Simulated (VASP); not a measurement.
# WF3 (R-3m) in VASP: single point with PBE

Aim: the single point of WF3 with PBE.

All numbers are computed with VASP 6.6.1; they aren't measurements. Logs are shortened: lines on timing, memory, paths and dates and some standing lists are left out, and cuts for length are marked.

### Step 1. The cell of the first run

Symmetry: R-3m, No. 166, trigonal system. The conventional cell has a = 5.141 Å, b = 5.141 Å, c = 6.705 Å, α = 90.00°, β = 90.00°, γ = 120.00°. Within 2.5 Å of W (site symmetry -3m) lie 6 F at 1.86 Å. F (site symmetry 2/m) has 2 W at 1.86 Å and 8 F at 2.57 to 2.68 Å within 2.7 Å.

The cell was generated, and may not be a known phase.

### Step 2. Single point, PBE

Contents of INCAR:

```
SYSTEM = WF3
ALGO     = Normal         ! electronic algorithm
EDIFF    = 1E-6           ! SCF threshold, eV
ENCUT    = 600            ! plane-wave cutoff, eV
GGA      = PE             ! functional
GGA_COMPAT= .False.      
ISIF     = 2              ! what is computed and relaxed
ISMEAR   = 0              ! smearing method
LASPH    = .True.         ! aspherical terms in the spheres
LCHARG   = .False.        ! write CHGCAR
LREAL    = .False.        ! projectors in reciprocal space
LWAVE    = .False.        ! write WAVECAR
NBANDS   = 26             ! bands
NELM     = 120            ! most SCF steps
PREC     = Accurate       ! precision mode
SIGMA    = 0.1            ! smearing width, eV
```

Contents of KPOINTS:

```
k-points
0
Gamma
  6 6 6
  0 0 0
```

Contents of POSCAR:

```
WF3
1.0
    2.5705614700      1.4841143600      2.2348904500
   -2.5705614700      1.4841143600      2.2348904500
    0.0000000000     -2.9682287200      2.2348904500
W F
1 3
Direct
    0.0000000000      0.0000000000      0.0000000000
    0.0000000000      0.0000000000      0.5000000000
    0.5000000000      0.0000000000      0.0000000000
    0.0000000000      0.5000000000      0.0000000000
```

Potentials or basis: VASP PAW PBE potentials, release 64 (W_sv, F).

Run with:

```sh
$ cat potpaw_PBE.64/W_sv/POTCAR potpaw_PBE.64/F/POTCAR > POTCAR
$ mpirun -np 1 vasp_std > vasp.out
```

OUTCAR:

```text
SYSTEM = WF3
   EDIFF = 1E-6
   ENCUT = 600
   GGA = PE
   ISIF = 2
   ISMEAR = 0
   LASPH = .True.
   LREAL = .False.
   NELM = 120
   PREC = Accurate

 ion  position               nearest neighbor table
   1  0.000  0.000  0.000-   3 1.86   4 1.86   4 1.86   3 1.86   2 1.86   2 1.86
   2  0.000  0.000  0.500-   1 1.86   1 1.86
   3  0.500  0.000  0.000-   1 1.86   1 1.86
   4  0.000  0.500  0.000-   1 1.86   1 1.86

  LATTYP: Found a trigonal (rhomboedric) cell.
 ALAT       =     3.7155237932
 COS(alpha) =     0.0427047778

  Lattice vectors:

 A1 = (   2.5705614700,   1.4841143600,   2.2348904500)
 A2 = (  -2.5705614700,   1.4841143600,   2.2348904500)
 A3 = (   0.0000000000,  -2.9682287200,   2.2348904500)

Analysis of symmetry for initial positions (statically):
=====================================================================
 Subroutine PRICEL returns:
 Original cell was already a primitive cell.

 Routine SETGRP: Setting up the symmetry group for a
 trigonal (rhombohedral) supercell.

 Subroutine GETGRP returns: Found 12 space group operations
 (whereof 12 operations were pure point group operations)
 out of a pool of 12 trial point group operations.

The static configuration has the point symmetry D_3d.

Analysis of symmetry for dynamics (positions and initial velocities):
=====================================================================
 Subroutine PRICEL returns:
 Original cell was already a primitive cell.

 Routine SETGRP: Setting up the symmetry group for a
 trigonal (rhombohedral) supercell.

 Subroutine GETGRP returns: Found 12 space group operations
 (whereof 12 operations were pure point group operations)
 out of a pool of 12 trial point group operations.

The dynamic configuration has the point symmetry D_3d.

 Subroutine INISYM returns: Found 12 space group operations
 (whereof 12 operations are pure point group operations),
 and found     1 'primitive' translations

----------------------------------------------------------------------------------------

                                     Primitive cell

  volume of cell :      51.1567

  direct lattice vectors                    reciprocal lattice vectors
     2.570561470  1.484114360  2.234890450     0.194510034  0.112300420  0.149149742
    -2.570561470  1.484114360  2.234890450    -0.194510034  0.112300420  0.149149742
     0.000000000 -2.968228720  2.234890450     0.000000000 -0.224600841  0.149149742
[... 88 lines left out ...]
   EDIFF  = 0.1E-05   stopping-criterion for ELM
   LREAL  =      F    real-space projection
   EDIFFG = 0.1E-04   stopping-criterion for IOM
   NSW    =      0    number of steps for IOM
   IBRION =     -1    ionic relax: 0-MD 1-quasi-New 2-CG
   NFREE  =      0    steps in history (QN), initial steepest desc. (CG)
   ISIF   =      2    stress and relaxation
   ISYM   =      2    0-nonsym 1-usesym 2-fastsym
   POTIM  = 0.5000    time-step for ionic-motion
   TEBEG  =    0.0;   TEEND  =   0.0 temperature during run
   PSTRESS=    0.0 pullay stress
   NELECT =      35.0000    total number of electrons
   NUPDOWN=      -1.0000    fix difference up-down
   EMIN   =  10.00;   EMAX   =-10.00  energy-range for DOS
   EFERMI =   0.00;   METHOD = LEGACY
   ISMEAR =     0;   SIGMA  =   0.10  broadening in eV -4-tet -1-fermi 0-gaus
   EFERMI_NEDOS =   21; number of points for ismear=-14 and -15
   IALGO  =     38    algorithm
   IMIX   =      4    mixing-type and parameters
     AMIX     =   0.40;   BMIX     =  1.00
     AMIX_MAG =   1.60;   BMIX_MAG =  1.00
  volume/ion in A,a.u.               =      12.79        86.31
  Fermi-wavevector in a.u.,A,eV,Ry     =   1.442547  2.726018 28.312923  2.080941
  Thomas-Fermi vector in A             =   2.561055
   LORBIT       =      0    0 simple, 1 ext, 2 COOP (PROOUT), +10 PAW based schemes
   GGA     = PE    functional components
   LHFCALC =     F    Hartree Fock is set to
   AEXX    =    0.0000 exact exchange contribution
   IVDW    =     0    specifies the selected vdW correction
   LEPSILON=     F    determine dielectric tensor
   LRPA    =     F    only Hartree local field effects (RPA)
 non-spin polarized calculation
 Gauss-broadening in eV      SIGMA  =   0.10
  energy-cutoff  :      600.00
  volume of cell :       51.16
 maximum number of plane-waves:      1731
 NGX is ok and might be reduce to    30

 number of electron      34.9999979 magnetization

 Free energy of the ion-electron system (eV)
  ---------------------------------------------------
  ext. energy  EPLUGINS =         0.00000000
  ---------------------------------------------------
  free energy    TOTEN  =       -22.55622363 eV

  energy without entropy =      -22.52420574  energy(sigma->0) =      -22.54021469

 E-fermi :   7.1654     XC(G=0):  -9.8219

 val. band max:        7.1558210072   @ k =   0.3333   0.1667   0.1667
 cond. band min:       7.1678671068   @ k =   0.3333   0.3333   0.1667
 fundamental gap:      0.0120460996
 Fermi energy:         7.1653703172

 k-point     1 :       0.0000    0.0000    0.0000
  band No.  band energies     occupation
      1     -68.5210      2.00000
      2     -33.3489      2.00000
      3     -33.2035      2.00000
      4     -33.2035      2.00000
      5     -22.5877      2.00000
      6     -22.1935      2.00000
[... 685 lines left out ...]
     25      16.4678      0.00000
     26      17.0726      0.00000

 [... further k-points ...]

------------------------ aborting loop because EDIFF is reached ----------------------------------------

  FORCE on cell =-STRESS in cart. coord.  units (eV):
  Direction    XX          YY          ZZ          XY          YZ          ZX
  --------------------------------------------------------------------------------------
  -------------------------------------------------------------------------------------
  Total       19.1262610     19.1262611     22.2832838     -0.0000000      0.0000000     -0.0000000
  in kB      599.0151542    599.0151569    697.8899172     -0.0000000      0.0000000     -0.0000000
  external PRESSURE =     631.9734094 kB  Pullay stress =       0.0000000 kB

 VOLUME and BASIS-vectors are now :
 -----------------------------------------------------------------------------
  energy-cutoff  :      600.00
  volume of cell :       51.16
      direct lattice vectors                 reciprocal lattice vectors
     2.570561470  1.484114360  2.234890450     0.194510034  0.112300420  0.149149742
    -2.570561470  1.484114360  2.234890450    -0.194510034  0.112300420  0.149149742
     0.000000000 -2.968228720  2.234890450     0.000000000 -0.224600841  0.149149742

 POSITION                                       TOTAL-FORCE (eV/Angst)
 -----------------------------------------------------------------------------------
      0.00000      0.00000      0.00000         0.000000     -0.000000     -0.000000
      0.00000     -1.48411      1.11745        -0.000000      0.000000     -0.000000
      1.28528      0.74206      1.11745         0.000000      0.000000     -0.000000
     -1.28528      0.74206      1.11745        -0.000000      0.000000      0.000000
 -----------------------------------------------------------------------------------
    total drift:                               -0.000000     -0.000000      0.000000

  FREE ENERGIE OF THE ION-ELECTRON SYSTEM (eV)
  ---------------------------------------------------
  free  energy   TOTEN  =       -22.5562236309 eV

  energy  without entropy=      -22.5242057424  energy(sigma->0) =      -22.54021469
```

OSZICAR:

```text
N       E                     dE             d eps       ncg     rms          rms(c)
DAV:   1     0.365220448629E+03    0.36522E+03   -0.20785E+04  1664   0.156E+03
DAV:   2    -0.206813384195E+01   -0.36729E+03   -0.35508E+03  1922   0.444E+02
DAV:   3    -0.241339622061E+02   -0.22066E+02   -0.21876E+02  1896   0.108E+02
DAV:   4    -0.243726116180E+02   -0.23865E+00   -0.23779E+00  1946   0.122E+01
DAV:   5    -0.243751225266E+02   -0.25109E-02   -0.25108E-02  1892   0.122E+00    0.459E+01
DAV:   6    -0.225641155107E+02    0.18110E+01   -0.53249E+00  1766   0.218E+01    0.247E+01
DAV:   7    -0.225529182689E+02    0.11197E-01   -0.16743E-01  1708   0.374E+00    0.104E+01
DAV:   8    -0.225554319942E+02   -0.25137E-02   -0.11409E-02  1748   0.961E-01    0.985E-01
DAV:   9    -0.225556457675E+02   -0.21377E-03   -0.10601E-03  1730   0.359E-01    0.202E-01
DAV:  10    -0.225562242515E+02   -0.57848E-03   -0.50983E-04  1694   0.198E-01    0.244E-01
DAV:  11    -0.225562214661E+02    0.27854E-05   -0.66363E-05  1808   0.668E-02    0.398E-03
DAV:  12    -0.225562229516E+02   -0.14855E-05   -0.15437E-06  1538   0.949E-03    0.386E-03
DAV:  13    -0.225562236309E+02   -0.67930E-06   -0.54830E-07  1254   0.653E-03
   1 F= -.22556224E+02 E0= -.22540215E+02  d E =-.320179E-01
```

stdout:

```text
POSCAR found type information on POSCAR W F
 POSCAR found :  2 types and       4 ions
 scaLAPACK will be used
 LDA part: xc-table for (Slater+PW92), standard interpolation
 POSCAR, INCAR and KPOINTS ok, starting setup
 FFT: planning ... GRIDC
 FFT: planning ... GRID_SOFT
 FFT: planning ... GRID
 WAVECAR not read
 entering main loop
```

It took 30 s on 1 thread of Intel Xeon 8481C, shared host; peak memory 0.2 GiB.

What came out:

| Property | Result |
| --- | --- |
| Free energy | -22.5562 eV |
| Pressure | 63.2 GPa |
| Band gap on the k mesh | zero (an odd number of electrons rules out a gap without spin polarisation) |

Caveat: the stress differs along the axes, from 60 to 70 GPa; spin-orbit coupling is left out, which moves the levels of the heavy elements; an odd number of electrons without spin polarisation forces a metal; a magnetic or distorted state may lie lower.
